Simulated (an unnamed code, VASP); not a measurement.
**One calculation of Si, two programs**

Contents of INCAR:

```
ALGO = Normal
DIPOL = 0.5 0.5 0.500
EDIFF = 1E-7
ENCUT = 520
GGA = CA
IDIPOL = 3
ISIF = 2
ISMEAR = 0
LASPH = T
LCHARG = F
LDIPOL = T
LREAL = F
LWAVE = F
NBANDS = 11
NELM = 60
PREC = Accurate
SIGMA = 0.1
```

KPOINTS

```
k-points
0
Gamma
  15 15 1
```

The input POSCAR:

```
Si
1.0
    3.8310000000      0.0000000000      0.0000000000
   -1.9155000000      3.3177433219      0.0000000000
    0.0000000000      0.0000000000     28.0000000000
Si
2
Direct
    0.3333333333      0.6666666667      0.5076607143
    0.6666666667      0.3333333333      0.4923392857
```

Input for the unnamed code:

```yaml
crystal:
  lattice:
    - [3.831, 0.0, 0.0]
    - [-1.9155, 3.3177433219, 0.0]
    - [0.0, 0.0, 28.0]
  atoms:
    - { symbol: Si, position: [0.3333333333, 0.6666666667, 0.5076607143] }
    - { symbol: Si, position: [0.6666666667, 0.3333333333, 0.4923392857] }
  periodic: [true, true, false]
basis:
  ecutwfc: 420
kpoints:
  mp_grid: { grid: [15, 15, 1] }
hamiltonian:
  xc: lda
  pseudopotentials: { kind: paw, paw: { folder: soft_1 } }
scf:
  occupations: { method: gaussian, width: 0.1 }
output:
  forces: true
  stress: true
  eigenvalues: true
```

Alike in both runs: task single point; functional LDA; k mesh 15 × 15 × 1; occupations gaussian, width 0.1 eV; no spin polarisation.

|  | VASP | unnamed code |
| --- | --- | --- |
| version | VASP 6.6.1 | unnamed code |
| potentials or method | VASP PAW LDA potentials, release 64 (Si) | scalar-relativistic, plane waves, PAW |
| plane-wave cutoff (eV) | 520 | 420 |
| valence electrons in the cell | 8 | 8 |

```tsv
	VASP	unnamed code	unnamed code less VASP
gap on the k mesh at the Fermi level (eV)	none	none	-
rms of the force components (eV/Å)	0.003	0.003	+0.0003
```

The unnamed code warns that its potentials were made for another functional, while VASP's fit it. LDA's correlation is that of Perdew and Zunger in VASP and of Perdew and Wang (1992) in the unnamed code. Atom by atom the forces differ by 0.000 eV/Å (rms over components). A gap of «none» marks a metal or a gap that the smearing closes.

Cost of the runs:

- unnamed code: 5.5 s of wall time on 1 thread of an Arm Neoverse V1, started by `dft run input.yaml --threads 1 --pin off --max-ram 3072MiB --backend cpu --events-out ev --progress --plain --runs-dir out`.

Each run was timed once on a shared host, so it is rough. A run may also have computed things that aren't shown. The unnamed code was a development build. These times show the scale of the cost.
